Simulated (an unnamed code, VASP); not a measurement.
# Two plane-wave programs on Ir

File INCAR:

```
ALGO     = Fast           # electronic algorithm
EDIFF    = 1E-6           # SCF threshold, eV
ENCUT    = 520            # plane-wave cutoff, eV
GGA      = PS             # functional
ISIF     = 2              # what is computed and relaxed
ISMEAR   = 0              # smearing method
LASPH    = True           # aspherical terms in the spheres
LCHARG   = True           # write CHGCAR
LELF     = True           # ELF
LREAL    = False          # projectors in reciprocal space
LVHAR    = True         
LWAVE    = False          # write WAVECAR
NBANDS   = 16             # bands
NELM     = 60             # most SCF steps
PREC     = Accurate       # precision mode
SIGMA    = 0.15           # smearing width, eV
```

File KPOINTS:

```
k-points
0
Gamma
  18 18 12
```

The input POSCAR:

```
Ir
1.0
    2.9714881261      0.0000000000      0.0000000000
   -1.4857440631      2.5733842043      0.0000000000
    0.0000000000      0.0000000000      4.4622900000
Ir
2
Direct
    0.6666666667      0.3333333333      0.7500000000
    0.3333333333      0.6666666667      0.2500000000
```

Input for the unnamed code:

```yaml
crystal:
  lattice:
    - [2.9714881261, 0.0, 0.0]
    - [-1.4857440631, 2.5733842043, 0.0]
    - [0.0, 0.0, 4.46229]
  atoms:
    - { symbol: Ir, position: [0.6666666667, 0.3333333333, 0.75] }
    - { symbol: Ir, position: [0.3333333333, 0.6666666667, 0.25] }
basis:
  ecutwfc: 420
kpoints:
  mp_grid: { grid: [18, 18, 12] }
hamiltonian:
  xc: pbesol
scf:
  occupations: { method: gaussian, width: 0.15 }
output:
  forces: true
  stress: true
  eigenvalues: true
  write_density: true
  write_potential: true
  elf: true
  volumetric_format: npy
```

Change from the starting cell: strain +0.080 along x and y, +0.000 along z, atoms carried along.

Alike in both runs: task single point; functional PBEsol; k mesh 18 × 18 × 12; occupations gaussian, width 0.15 eV; no spin polarisation.

|  | VASP | unnamed code |
| --- | --- | --- |
| version | VASP 6.6.1 | unnamed code |
| potentials or method | VASP PAW PBE potentials, release 64 (Ir) | scalar-relativistic, plane waves, PAW |
| plane-wave cutoff (eV) | 520 | 420 |
| valence electrons in the cell | 18 | 34 |

|  | VASP | unnamed code | unnamed code less VASP |
| --- | --- | --- | --- |
| gap on the k mesh at the Fermi level (eV) | none | none | - |
| pressure (GPa) | -42.6 | -42.8 | -0.30 |
| traceless stress, the component that is largest in VASP (GPa) | 5.81 | 5.79 | -0.024 |

VASP's potentials were made for PBE, not for PBEsol. A gap of «none» marks a metal or a gap that the smearing closes. Both programs put the cell under strong tension, so it lies far from rest at this level. The functional is the same, so the differences come from potentials, cutoffs and numerics. VASP's potentials hold 18 valence electrons a cell and the unnamed code's 34, so a difference there can come from the potentials and not from the codes.

Neither program's run includes spin-orbit coupling. Noted on VASP's run: the cell as given lies far from equilibrium.

Time and hardware:

|  | unnamed code | VASP |
| --- | --- | --- |
| wall time | 11 s | not given |
| run on | 1 thread | 1 core |
| processor | Arm Neoverse V1 | AMD EPYC 7R13 (Zen 3) |
| launch command | `dft run input.yaml --threads 1 --pin off --max-ram 2560MiB --backend cpu --events-out ev --progress --plain --runs-dir out` | `mpirun -np 1 vasp_std > vasp.out` |

Each run was timed once on a shared host, so it is rough. A run may also have computed things that aren't shown. The unnamed code was a development build. These times show the scale of the cost.
